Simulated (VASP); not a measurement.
# GaN (Pmn2_1) in VASP: further runs

Runs on GaN. Level: r2SCAN. Tasks: single point.

All numbers are computed with VASP 6.6.1; they aren't measurements. Logs are shortened: lines on timing, memory, paths and dates and some standing lists are left out, and cuts for length are marked.

**1. The cell of the first run**

Symmetry: Pmn2_1, No. 31, orthorhombic system. Conventional cell: a = 3.187 Å, b = 10.061 Å, c = 4.507 Å, α = 90.00°, β = 90.00°, γ = 90.00°. Within 2.6 Å of Ga (site symmetry m) lie 4 N at 1.95 to 2.38 Å. Within 2.6 Å of Ga (site symmetry m) lie 4 N at 1.95 Å. Ga (site symmetry m) has 4 N at 1.95 Å within 2.6 Å. Within 2.6 Å of N (site symmetry m) lie 4 Ga at 1.95 Å. N (site symmetry m) has 4 Ga at 1.95 Å within 2.6 Å. N (site symmetry m) has 4 Ga at 1.95 to 2.38 Å within 2.6 Å.

**2. Single point, r2SCAN**

Contents of POSCAR:

```
GaN
1.0
    4.5070012150      0.0000000000      0.0000000000
    0.0000000000      2.2535006075     -2.2535006075
    0.0000000000      7.1140552131      7.1140552131
Ga N
6 6
Direct
    0.0000000000      0.0000000000      0.8710944475
    0.5000000000      0.5000000000      0.0791760058
    0.0000000000      0.0000000000      0.2375596942
    0.5000000000      0.5000000000      0.3959433825
    0.0000000000      0.0000000000      0.5543270708
    0.5000000000      0.5000000000      0.7127107592
    0.7500000000      0.0000000000      0.3959433825
    0.2500000000      0.5000000000      0.5543270708
    0.7500000000      0.0000000000      0.7127107592
    0.2500000000      0.5000000000      0.8710944475
    0.7500000000      0.0000000000      0.0791760058
    0.2500000000      0.5000000000      0.2375596942
```

Contents of INCAR.step1:

```
SYSTEM = GaN
PREC     = Accurate       ! precision mode
ENCUT    = 520            ! plane-wave cutoff, eV
ISMEAR   = 0              ! smearing method
SIGMA    = 0.05           ! smearing width, eV
LREAL    = .False.        ! projectors in reciprocal space
LASPH    = .True.         ! aspherical terms in the spheres
NELM     = 60             ! most SCF steps
NBANDS   = 66             ! bands
GGA      = PE             ! functional
ALGO     = Normal         ! electronic algorithm
EDIFF    = 1E-4           ! SCF threshold, eV
LWAVE    = .True.         ! write WAVECAR
LCHARG   = .False.        ! write CHGCAR
```

Contents of INCAR.step2:

```
SYSTEM = GaN
PREC     = Accurate       ! precision mode
ENCUT    = 520            ! plane-wave cutoff, eV
EDIFF    = 1E-7           ! SCF threshold, eV
ISMEAR   = 0              ! smearing method
SIGMA    = 0.05           ! smearing width, eV
LREAL    = .False.        ! projectors in reciprocal space
LASPH    = .True.         ! aspherical terms in the spheres
NELM     = 60             ! most SCF steps
ALGO     = Normal         ! electronic algorithm
ISIF     = 2              ! what is computed and relaxed
LWAVE    = .False.        ! write WAVECAR
LCHARG   = .False.        ! write CHGCAR
METAGGA  = R2SCAN         ! meta-GGA
LMIXTAU  = .True.       
NBANDS   = 66             ! bands
ISTART   = 1
```

Contents of KPOINTS:

```
regular mesh
0
Gamma
  6 8 3
  0 0 0
```

Potentials or basis: VASP PAW PBE potentials, release 64 (Ga_d, N).

Started as:

```bash
> cat potpaw_PBE.64/Ga_d/POTCAR potpaw_PBE.64/N/POTCAR > POTCAR
> cp INCAR.step1 INCAR
> mpirun -np 1 vasp_std > vasp.out
> cp INCAR.step2 INCAR
> mpirun -np 1 vasp_std > vasp.out
```

OUTCAR:

```text
SYSTEM = GaN
   PREC = Accurate
   ENCUT = 520
   EDIFF = 1E-7
   ISMEAR = 0
   LREAL = .False.
   LASPH = .True.
   NELM = 60
   ISIF = 2
   METAGGA = R2SCAN
   ISTART = 1

 ion  position               nearest neighbor table
   1  0.000  0.000  0.871-   9 1.95  10 1.95  10 1.95
   2  0.500  0.500  0.079-  11 1.95  11 1.95  12 1.95
   3  0.000  0.000  0.238-   7 1.95  12 1.95  12 1.95  11 1.95
   4  0.500  0.500  0.396-   8 1.95  12 1.95   7 1.95   7 1.95
   5  0.000  0.000  0.554-   7 1.95   8 1.95   8 1.95   9 1.95
   6  0.500  0.500  0.713-  10 1.95   9 1.95   9 1.95   8 1.95
   7  0.750  0.000  0.396-   3 1.95   5 1.95   4 1.95   4 1.95
   8  0.250  0.500  0.554-   4 1.95   5 1.95   5 1.95   6 1.95
   9  0.750  0.000  0.713-   1 1.95   6 1.95   6 1.95   5 1.95
  10  0.250  0.500  0.871-   6 1.95   1 1.95   1 1.95
  11  0.750  0.000  0.079-   2 1.95   2 1.95   3 1.95
  12  0.250  0.500  0.238-   4 1.95   3 1.95   3 1.95   2 1.95

  LATTYP: Found a simple orthorhombic cell.
 ALAT       =     3.1869311219
 B/A-ratio  =     1.4142135624
 C/A-ratio  =     3.1568907456

  Lattice vectors:

 A1 = (   0.0000000000,  -2.2535006075,   2.2535006075)
 A2 = (   4.5070012150,   0.0000000000,   0.0000000000)
 A3 = (   0.0000000000,   7.1140552131,   7.1140552131)

Analysis of symmetry for initial positions (statically):
=====================================================================
 Subroutine PRICEL returns:
 Original cell was already a primitive cell.

 Routine SETGRP: Setting up the symmetry group for a
 simple orthorhombic supercell.

 Subroutine GETGRP returns: Found  4 space group operations
 (whereof  2 operations were pure point group operations)
 out of a pool of  8 trial point group operations.

The static configuration has the point symmetry C_1h.
 The point group associated with its full space group is C_2v.

Analysis of symmetry for dynamics (positions and initial velocities):
=====================================================================
 Subroutine PRICEL returns:
 Original cell was already a primitive cell.

 Routine SETGRP: Setting up the symmetry group for a
 simple orthorhombic supercell.

 Subroutine GETGRP returns: Found  4 space group operations
 (whereof  2 operations were pure point group operations)
 out of a pool of  8 trial point group operations.

The dynamic configuration has the point symmetry C_1h.
 The point group associated with its full space group is C_2v.

 Subroutine INISYM returns: Found  4 space group operations
 (whereof  2 operations are pure point group operations),
 and found     1 'primitive' translations

----------------------------------------------------------------------------------------

                                     Primitive cell

  volume of cell :     144.5082

  direct lattice vectors                    reciprocal lattice vectors
     4.507001215  0.000000000  0.000000000     0.221877020  0.000000000  0.000000000
     0.000000000  2.253500607 -2.253500607     0.000000000  0.221877020 -0.221877020
     0.000000000  7.114055213  7.114055213     0.000000000  0.070283402  0.070283402

  length of vectors
     4.507001215  3.186931122 10.060793366     0.221877020  0.313781491  0.099395740

  position of ions in fractional coordinates (direct lattice)
     0.000000000  0.000000000  0.871094447
     0.500000000  0.500000000  0.079176006
     0.000000000  0.000000000  0.237559694
     0.500000000  0.500000000  0.395943383
     0.000000000  0.000000000  0.554327071
     0.500000000  0.500000000  0.712710759
     0.750000000  0.000000000  0.395943383
     0.250000000  0.500000000  0.554327071
     0.750000000  0.000000000  0.712710759
     0.250000000  0.500000000  0.871094447
     0.750000000  0.000000000  0.079176006
     0.250000000  0.500000000  0.237559694

  ion indices of the primitive-cell ions
   primitive index   ion index
                 1           1
                 2           2
                 3           3
                 4           4
                 5           5
                 6           6
                 7           7
                 8           8
                 9           9
                10          10
                11          11
                12          12

----------------------------------------------------------------------------------------

 KPOINTS: regular mesh

Automatic generation of k-mesh.
 Grid dimensions read from file:
 generate k-points for:    6    8    3

 Generating k-lattice:

  Cartesian coordinates                     Fractional coordinates (reciprocal lattice)
     0.036979503  0.000000000  0.000000000     0.166666667  0.000000000  0.000000000
     0.000000000  0.027734628 -0.027734628     0.000000000  0.125000000  0.000000000
     0.000000000  0.023427801  0.023427801     0.000000000  0.000000000  0.333333333

  Length of vectors
     0.036979503  0.039222686  0.033131913

  Shift w.r.t. Gamma in fractional coordinates (k-lattice)
     0.000000000  0.000000000  0.000000000

 Subroutine IBZKPT returns following result:
 ===========================================

 Found     40 irreducible k-points:

 Following reciprocal coordinates:
            Coordinates               Weight
  0.000000  0.000000  0.000000      1.000000
  0.166667  0.000000  0.000000      2.000000
  0.333333  0.000000  0.000000      2.000000
  0.500000  0.000000  0.000000      1.000000
  0.000000  0.125000  0.000000      2.000000
  0.166667  0.125000  0.000000      4.000000
[... 16 lines left out ...]
  0.333333  0.000000  0.333333      4.000000
  0.500000  0.000000  0.333333      2.000000
 [... further k-points ...]
   k-points           NKPTS =     40   k-points in BZ     NKDIM =     40   number of bands    NBANDS=     66
   number of dos      NEDOS =    301   number of ions     NIONS =     12
   total plane-waves  NPLWV =  69120
   dimension x,y,z NGX =    36 NGY =   24 NGZ =   80
   dimension x,y,z NGXF=    72 NGYF=   48 NGZF=  160
   ions per type =               6   6
   NGX,Y,Z   is equivalent  to a cutoff of  13.28, 12.52, 13.22 a.u.
   NGXF,Y,Z  is equivalent  to a cutoff of  26.56, 25.04, 26.44 a.u.
 SYSTEM =  GaN
   PREC   = accura    normal or accurate (medium, high low for compatibility)
   ISTART =      1    job   : 0-new  1-cont  2-samecut
   ICHARG =      0    charge: 1-file 2-atom 10-const
   ISPIN  =      1    spin polarized calculation?
   LNONCOLLINEAR =      F non collinear calculations
   LSORBIT =      F    spin-orbit coupling
   LASPH  =      T    aspherical Exc in radial PAW
   ENCUT  =  520.0 eV  38.22 Ry    6.18 a.u.   8.38  5.93 18.71*2*pi/ulx,y,z
   NELM   =     60;   NELMIN=  2; NELMDL=  0     # of ELM steps
   EDIFF  = 0.1E-06   stopping-criterion for ELM
   LREAL  =      F    real-space projection
   EDIFFG = 0.1E-05   stopping-criterion for IOM
   NSW    =      0    number of steps for IOM
   IBRION =     -1    ionic relax: 0-MD 1-quasi-New 2-CG
   NFREE  =      0    steps in history (QN), initial steepest desc. (CG)
   ISIF   =      2    stress and relaxation
   ISYM   =      2    0-nonsym 1-usesym 2-fastsym
   POTIM  = 0.5000    time-step for ionic-motion
   TEBEG  =    0.0;   TEEND  =   0.0 temperature during run
   PSTRESS=    0.0 pullay stress
   NELECT =     108.0000    total number of electrons
   NUPDOWN=      -1.0000    fix difference up-down
   EMIN   =  10.00;   EMAX   =-10.00  energy-range for DOS
   EFERMI =   0.00;   METHOD = LEGACY
   ISMEAR =     0;   SIGMA  =   0.05  broadening in eV -4-tet -1-fermi 0-gaus
   EFERMI_NEDOS =   21; number of points for ismear=-14 and -15
   IALGO  =     38    algorithm
   IMIX   =      4    mixing-type and parameters
     AMIX     =   0.40;   BMIX     =  1.00
     AMIX_MAG =   1.60;   BMIX_MAG =  1.00
  volume/ion in A,a.u.               =      12.04        81.27
  Fermi-wavevector in a.u.,A,eV,Ry     =   1.485657  2.807485 30.030463  2.207177
  Thomas-Fermi vector in A             =   2.599041
   LORBIT       =      0    0 simple, 1 ext, 2 COOP (PROOUT), +10 PAW based schemes
   METAGGA = R2SCAN    functional components
   LHFCALC =     F    Hartree Fock is set to
   AEXX    =    0.0000 exact exchange contribution
   IVDW    =     0    specifies the selected vdW correction
   LEPSILON=     F    determine dielectric tensor
   LRPA    =     F    only Hartree local field effects (RPA)
 non-spin polarized calculation
 Gauss-broadening in eV      SIGMA  =   0.05
  energy-cutoff  :      520.00
  volume of cell :      144.51
 maximum number of plane-waves:      3918
 NGX is ok and might be reduce to    36
   NGX = 17   NGY = 11   NGZ = 37

 number of electron     107.9999987 magnetization

 Free energy of the ion-electron system (eV)
  ---------------------------------------------------
  ext. energy  EPLUGINS =         0.00000000
  ---------------------------------------------------
  free energy    TOTEN  =      -130.14452623 eV

  energy without entropy =     -130.14452623  energy(sigma->0) =     -130.14452623

 E-fermi :   4.7710     XC(G=0): -12.3171

 val. band max:        4.5152745149   @ k =   0.0000   0.0000   0.0000
 cond. band min:       6.1914666730   @ k =   0.0000   0.0000   0.0000
 fundamental gap:      1.6761921581
 Fermi energy:         4.7709903008

 k-point     1 :       0.0000    0.0000    0.0000
  band No.  band energies     occupation
      1     -12.1443      2.00000
      2     -11.6485      2.00000
      3     -11.3276      2.00000
      4     -11.1462      2.00000
      5     -10.8488      2.00000
      6     -10.7064      2.00000
[... 58 lines left out ...]
     65      13.8209      0.00000
     66      14.7189      0.00000

 k-point     2 :       0.1667    0.0000    0.0000
  band No.  band energies     occupation
      1     -12.0514      2.00000
      2     -11.6058      2.00000
      3     -11.3234      2.00000
      4     -11.1807      2.00000
      5     -10.8469      2.00000
      6     -10.7164      2.00000
[... 58 lines left out ...]
     65      13.6489      0.00000
     66      14.7668      0.00000

 k-point     3 :       0.3333    0.0000    0.0000
  band No.  band energies     occupation
      1     -11.8093      2.00000
      2     -11.5036      2.00000
      3     -11.3325      2.00000
      4     -11.2961      2.00000
      5     -10.8325      2.00000
      6     -10.7479      2.00000
[... 1438 lines left out ...]
     65      13.6165      0.00000
     66      13.8098      0.00000

 k-point    24 :       0.5000    0.0000    0.3333
  band No.  band energies     occupation
      1     -11.5199      2.00000
      2     -11.5199      2.00000
      3     -11.3932      2.00000
      4     -11.3932      2.00000
      5     -10.7948      2.00000
      6     -10.7948      2.00000
[... 58 lines left out ...]
     65      13.7366      0.00000
     66      13.7366      0.00000

 [... further k-points ...]

------------------------ aborting loop because EDIFF is reached ----------------------------------------

  FORCE on cell =-STRESS in cart. coord.  units (eV):
  Direction    XX          YY          ZZ          XY          YZ          ZX
  --------------------------------------------------------------------------------------
  -------------------------------------------------------------------------------------
  Total       -3.0616840     -5.3907368     -5.3907368      0.0000000     -4.2505988      0.0000000
  in kB      -33.9451995    -59.7676435    -59.7676435      0.0000000    -47.1268178      0.0000000
  external PRESSURE =     -51.1601621 kB  Pullay stress =       0.0000000 kB

 VOLUME and BASIS-vectors are now :
 -----------------------------------------------------------------------------
  energy-cutoff  :      520.00
  volume of cell :      144.51
      direct lattice vectors                 reciprocal lattice vectors
     4.507001215  0.000000000  0.000000000     0.221877020  0.000000000  0.000000000
     0.000000000  2.253500607 -2.253500607     0.000000000  0.221877020 -0.221877020
     0.000000000  7.114055213  7.114055213     0.000000000  0.070283402  0.070283402

 POSITION                                       TOTAL-FORCE (eV/Angst)
 -----------------------------------------------------------------------------------
      0.00000      6.19701      6.19701         0.349182      0.876988      0.876988
      2.25350      1.69001     -0.56349         0.349182     -0.876988     -0.876988
      0.00000      1.69001      1.69001        -0.093294     -0.329135     -0.329135
      2.25350      3.94351      1.69001         0.080267      0.003854      0.003854
      0.00000      3.94351      3.94351         0.080267     -0.003854     -0.003854
      2.25350      6.19701      3.94351        -0.093294      0.329135      0.329135
      3.38025      2.81676      2.81676        -0.022359      0.077935      0.077935
      1.12675      5.07026      2.81676        -0.022359     -0.077935     -0.077935
      3.38025      5.07026      5.07026        -0.186235      0.189319      0.189319
      1.12675      7.32376      5.07026        -0.127561      1.095262      1.095262
      3.38025      0.56326      0.56326        -0.127561     -1.095262     -1.095262
      1.12675      2.81676      0.56326        -0.186235     -0.189319     -0.189319
 -----------------------------------------------------------------------------------
    total drift:                               -0.014966      0.000120      0.000120

  FREE ENERGIE OF THE ION-ELECTRON SYSTEM (eV)
  ---------------------------------------------------
  free  energy   TOTEN  =      -130.1445262291 eV

  energy  without entropy=     -130.1445262291  energy(sigma->0) =     -130.14452623
```

Run time: 10 min. Hardware: 1 thread of Intel Xeon 6975P-C (Granite Rapids), shared host; peak memory 0.44 GiB.

Results:

* Free energy: -130.1445 eV
* Pressure: -5.1 GPa
* Largest force: 1.554 eV/Å
* Band gap on the k mesh: 1.68 eV, direct

Forces on the atoms (eV/Å):
```
Ga   0.349  0.877  0.877
Ga   0.349 -0.877 -0.877
Ga  -0.093 -0.329 -0.329
Ga   0.080  0.004  0.004
Ga   0.080 -0.004 -0.004
Ga  -0.093  0.329  0.329
N   -0.022  0.078  0.078
N   -0.022 -0.078 -0.078
N   -0.186  0.189  0.189
N   -0.128  1.095  1.095
N   -0.128 -1.095 -1.095
N   -0.186 -0.189 -0.189
```

Stress tensor (GPa, compression positive):
```
-3.39  0.00  0.00
 0.00 -5.98 -4.71
 0.00 -4.71 -5.98
```

Caveat: the PAW data sets were made with another functional, which shifts forces and pressure a little. r2SCAN opens gaps a little over a GGA but as a rule still falls short of measured ones.

(Part 1 of 2 ends here.)
